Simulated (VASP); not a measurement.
# Se (Im-3m) in VASP: further runs, part 2 of 2

VASP 6.6.1. Earlier steps stand in the parts before.

### 4 Single point, PBEsol

File INCAR:

```
PREC = Accurate ; ENCUT = 520
EDIFF = 1E-6 ; ISMEAR = 0
SIGMA = 0.03 ; LREAL = False
LASPH = True ; NELM = 100
ALGO = Normal ; ISIF = 2
LWAVE = False ; LCHARG = False
GGA = PS ; NBANDS = 9
```

File KPOINTS:

```
regular mesh
0
Gamma
  24 24 24
```

File POSCAR:

```
Se
1.0
   -1.4131868821      1.4131868821      1.4131868821
    1.4131868821     -1.4131868821      1.4131868821
    1.4131868821      1.4131868821     -1.4131868821
Se
1
Direct
    0.0000000000      0.0000000000      0.0000000000
```

Potentials or basis: VASP PAW PBE potentials, release 64 (Se).

On the command line:

```console
$ cat potpaw_PBE.64/Se/POTCAR > POTCAR
$ mpirun -np 1 vasp_std > vasp.out
```

OUTCAR:

```text
PREC = Accurate
   ENCUT = 520
   EDIFF = 1E-6
   ISMEAR = 0
   LREAL = False
   LASPH = True
   NELM = 100
   ISIF = 2
   GGA = PS

 ion  position               nearest neighbor table
   1  0.000  0.000  0.000-

  LATTYP: Found a body centered cubic cell.
 ALAT       =     2.8263737642

  Lattice vectors:

 A1 = (  -1.4131868821,   1.4131868821,   1.4131868821)
 A2 = (   1.4131868821,  -1.4131868821,   1.4131868821)
 A3 = (   1.4131868821,   1.4131868821,  -1.4131868821)

Analysis of symmetry for initial positions (statically):
=====================================================================
 Subroutine PRICEL returns:
 Original cell was already a primitive cell.

 Routine SETGRP: Setting up the symmetry group for a
 body centered cubic supercell.

 Subroutine GETGRP returns: Found 48 space group operations
 (whereof 48 operations were pure point group operations)
 out of a pool of 48 trial point group operations.

The static configuration has the point symmetry O_h .

Analysis of symmetry for dynamics (positions and initial velocities):
=====================================================================
 Subroutine PRICEL returns:
 Original cell was already a primitive cell.

 Routine SETGRP: Setting up the symmetry group for a
 body centered cubic supercell.

 Subroutine GETGRP returns: Found 48 space group operations
 (whereof 48 operations were pure point group operations)
 out of a pool of 48 trial point group operations.

The dynamic configuration has the point symmetry O_h .

 Subroutine INISYM returns: Found 48 space group operations
 (whereof 48 operations are pure point group operations),
 and found     1 'primitive' translations

----------------------------------------------------------------------------------------

                                     Primitive cell

  volume of cell :      11.2891

  direct lattice vectors                    reciprocal lattice vectors
    -1.413186882  1.413186882  1.413186882     0.000000000  0.353810247  0.353810247
     1.413186882 -1.413186882  1.413186882     0.353810247  0.000000000  0.353810247
     1.413186882  1.413186882 -1.413186882     0.353810247  0.353810247  0.000000000

  length of vectors
     2.447711480  2.447711480  2.447711480     0.500363250  0.500363250  0.500363250

  position of ions in fractional coordinates (direct lattice)
     0.000000000  0.000000000  0.000000000

  ion indices of the primitive-cell ions
   primitive index   ion index
                 1           1

----------------------------------------------------------------------------------------

 KPOINTS: regular mesh

Automatic generation of k-mesh.
 Grid dimensions read from file:
 generate k-points for:   24   24   24

 Generating k-lattice:

  Cartesian coordinates                     Fractional coordinates (reciprocal lattice)
     0.000000000  0.014742094  0.014742094     0.041666667  0.000000000  0.000000000
     0.014742094  0.000000000  0.014742094     0.000000000  0.041666667  0.000000000
     0.014742094  0.014742094  0.000000000     0.000000000  0.000000000  0.041666667

  Length of vectors
     0.020848469  0.020848469  0.020848469

  Shift w.r.t. Gamma in fractional coordinates (k-lattice)
     0.000000000  0.000000000  0.000000000

 Subroutine IBZKPT returns following result:
 ===========================================

 Found    413 irreducible k-points:

 Following reciprocal coordinates:
            Coordinates               Weight
  0.000000  0.000000  0.000000      1.000000
  0.041667  0.000000  0.000000     12.000000
  0.083333  0.000000  0.000000     12.000000
  0.125000  0.000000  0.000000     12.000000
  0.166667  0.000000  0.000000     12.000000
  0.208333  0.000000  0.000000     12.000000
[... 16 lines left out ...]
  0.416667  0.041667  0.000000     48.000000
  0.458333  0.041667  0.000000     48.000000
 [... further k-points ...]
   k-points           NKPTS =    413   k-points in BZ     NKDIM =    413   number of bands    NBANDS=      9
   number of dos      NEDOS =    301   number of ions     NIONS =      1
   total plane-waves  NPLWV =   5832
   dimension x,y,z NGX =    18 NGY =   18 NGZ =   18
   dimension x,y,z NGXF=    36 NGYF=   36 NGZF=   36
   ions per type =               1
   NGX,Y,Z   is equivalent  to a cutoff of  12.23, 12.23, 12.23 a.u.
   NGXF,Y,Z  is equivalent  to a cutoff of  24.45, 24.45, 24.45 a.u.
 SYSTEM =  unknown system
   PREC   = accura    normal or accurate (medium, high low for compatibility)
   ISTART =      0    job   : 0-new  1-cont  2-samecut
   ICHARG =      2    charge: 1-file 2-atom 10-const
   ISPIN  =      1    spin polarized calculation?
   LNONCOLLINEAR =      F non collinear calculations
   LSORBIT =      F    spin-orbit coupling
   LASPH  =      T    aspherical Exc in radial PAW
   ENCUT  =  520.0 eV  38.22 Ry    6.18 a.u.   4.55  4.55  4.55*2*pi/ulx,y,z
   NELM   =    100;   NELMIN=  2; NELMDL= -5     # of ELM steps
   EDIFF  = 0.1E-05   stopping-criterion for ELM
   LREAL  =      F    real-space projection
   EDIFFG = 0.1E-04   stopping-criterion for IOM
   NSW    =      0    number of steps for IOM
   IBRION =     -1    ionic relax: 0-MD 1-quasi-New 2-CG
   NFREE  =      0    steps in history (QN), initial steepest desc. (CG)
   ISIF   =      2    stress and relaxation
   ISYM   =      2    0-nonsym 1-usesym 2-fastsym
   POTIM  = 0.5000    time-step for ionic-motion
   TEBEG  =    0.0;   TEEND  =   0.0 temperature during run
   PSTRESS=    0.0 pullay stress
   NELECT =       6.0000    total number of electrons
   NUPDOWN=      -1.0000    fix difference up-down
   EMIN   =  10.00;   EMAX   =-10.00  energy-range for DOS
   EFERMI =   0.00;   METHOD = LEGACY
   ISMEAR =     0;   SIGMA  =   0.03  broadening in eV -4-tet -1-fermi 0-gaus
   EFERMI_NEDOS =   21; number of points for ismear=-14 and -15
   IALGO  =     38    algorithm
   IMIX   =      4    mixing-type and parameters
     AMIX     =   0.40;   BMIX     =  1.00
     AMIX_MAG =   1.60;   BMIX_MAG =  1.00
  volume/ion in A,a.u.               =      11.29        76.18
  Fermi-wavevector in a.u.,A,eV,Ry     =   1.326088  2.505943 23.925970  1.758509
  Thomas-Fermi vector in A             =   2.455501
   LORBIT       =      0    0 simple, 1 ext, 2 COOP (PROOUT), +10 PAW based schemes
   GGA     = PS    functional components
   LHFCALC =     F    Hartree Fock is set to
   AEXX    =    0.0000 exact exchange contribution
   IVDW    =     0    specifies the selected vdW correction
   LEPSILON=     F    determine dielectric tensor
   LRPA    =     F    only Hartree local field effects (RPA)
 non-spin polarized calculation
 Gauss-broadening in eV      SIGMA  =   0.03
  energy-cutoff  :      520.00
  volume of cell :       11.29
 maximum number of plane-waves:       321
   NGX =  9   NGY =  9   NGZ =  9

 number of electron       6.0000000 magnetization

 Free energy of the ion-electron system (eV)
  ---------------------------------------------------
  ext. energy  EPLUGINS =         0.00000000
  ---------------------------------------------------
  free energy    TOTEN  =        -1.06196751 eV

  energy without entropy =       -1.06182425  energy(sigma->0) =       -1.06189588

 E-fermi :  14.8659     XC(G=0): -13.5289

 val. band max:       14.8619103573   @ k =  -0.3750   0.4167   0.2083
 cond. band min:      14.8779544184   @ k =   0.2917   0.2083   0.0417
 fundamental gap:      0.0160440612
 Fermi energy:        14.8658962925

 k-point     1 :       0.0000    0.0000    0.0000
  band No.  band energies     occupation
      1      -8.8721      2.00000
      2      22.2319      0.00000
      3      22.2319      0.00000
      4      22.2319      0.00000
      5      28.8362      0.00000
      6      28.8362      0.00000
      7      28.8362      0.00000
      8      32.5731      0.00000
      9      32.5731      0.00000

 k-point     2 :       0.0417    0.0000    0.0000
  band No.  band energies     occupation
      1      -8.8073      2.00000
      2      21.6971      0.00000
      3      21.9367      0.00000
      4      22.1659      0.00000
      5      28.4517      0.00000
      6      28.7251      0.00000
      7      29.2394      0.00000
      8      31.3933      0.00000
      9      31.9140      0.00000
[... 253 lines left out ...]
 k-point    24 :       0.4583    0.0417    0.0000
  band No.  band energies     occupation
      1      -0.8046      2.00000
      2       2.0792      2.00000
      3      14.9950      0.00000
      4      18.2576      0.00000
      5      22.6108      0.00000
      6      23.4416      0.00000
      7      35.9319      0.00000
      8      38.0034      0.00000
      9      39.3514      0.00000

 [... further k-points ...]
[... 5 lines left out ...]
  --------------------------------------------------------------------------------------
  -------------------------------------------------------------------------------------
  Total       10.6139280     10.6139280     10.6139280      0.0000000      0.0000000     -0.0000000
  in kB     1506.3570970   1506.3570970   1506.3570970      0.0000000      0.0000000     -0.0000000
  external PRESSURE =    1506.3570970 kB  Pullay stress =       0.0000000 kB

 VOLUME and BASIS-vectors are now :
 -----------------------------------------------------------------------------
  energy-cutoff  :      520.00
  volume of cell :       11.29
      direct lattice vectors                 reciprocal lattice vectors
    -1.413186882  1.413186882  1.413186882     0.000000000  0.353810247  0.353810247
     1.413186882 -1.413186882  1.413186882     0.353810247  0.000000000  0.353810247
     1.413186882  1.413186882 -1.413186882     0.353810247  0.353810247  0.000000000

 POSITION                                       TOTAL-FORCE (eV/Angst)
 -----------------------------------------------------------------------------------
      0.00000      0.00000      0.00000        -0.000000     -0.000000     -0.000000
 -----------------------------------------------------------------------------------
    total drift:                                0.000000     -0.000000      0.000000

  FREE ENERGIE OF THE ION-ELECTRON SYSTEM (eV)
  ---------------------------------------------------
  free  energy   TOTEN  =        -1.0619675056 eV

  energy  without entropy=       -1.0618242511  energy(sigma->0) =       -1.06189588
```

stdout:

```text
POSCAR found type information on POSCAR Se
 POSCAR found :  1 types and       1 ions
 scaLAPACK will be used
 -----------------------------------------------------------------------------
|                                                                             |
|                                                                             |
|     You enforced a specific xc type in the INCAR file but a different       |
|     I HOPE YOU KNOW WHAT YOU ARE DOING!                                     |
|                                                                             |
 -----------------------------------------------------------------------------

 LDA part: xc-table for (Slater+PW92), standard interpolation
 POSCAR, INCAR and KPOINTS ok, starting setup
 FFT: planning ... GRIDC
 FFT: planning ... GRID_SOFT
 FFT: planning ... GRID
 WAVECAR not read
 entering main loop
```

Run time: 22 s. Hardware: 1 thread of Intel Xeon Platinum 8259CL at 2.50GHz (Skylake/Cascade Lake), shared host; peak memory 0.15 GiB.

Results:

| Item | Value |
| --- | --- |
| Free energy | -1.0620 eV |
| Pressure | 150.6 GPa |
| Band gap on the k mesh | zero (bands 3 and 4 overlap by 15.63 eV) |

Caveat: the cell stands under pressure; the PAW data sets were made with another functional, which shifts forces and pressure a little.

### 5 Overview

```tsv
task	cell	k mesh	cutoff (eV)	gap on the mesh (eV)	pressure (GPa)
single point	a = 2.449 Å, angles 109.5°, 1 atom	30 × 30 × 30	520	none	150.6
relaxation of cell and atoms	relaxed to 148 GPa from a = 2.448 Å, angles 109.5°, 1 atom	30 × 30 × 30	600	none	148.0
single point	a = 2.448 Å, angles 109.5°, 1 atom	24 × 24 × 24	520	none	150.6
```

Alike in all rows: level PBEsol; potentials or basis VASP PAW PBE potentials, release 64 (Se); no spin polarisation; smearing gaussian 0.03 eV.

Caveats: the PAW data sets were made with another functional, which shifts forces and pressure a little; the cell stands under pressure (at least some runs); the cell is relaxed towards a set pressure, so the run minimises the enthalpy, not the energy (at least some runs).

Absolute energies hang on the potentials; compare differences alone.
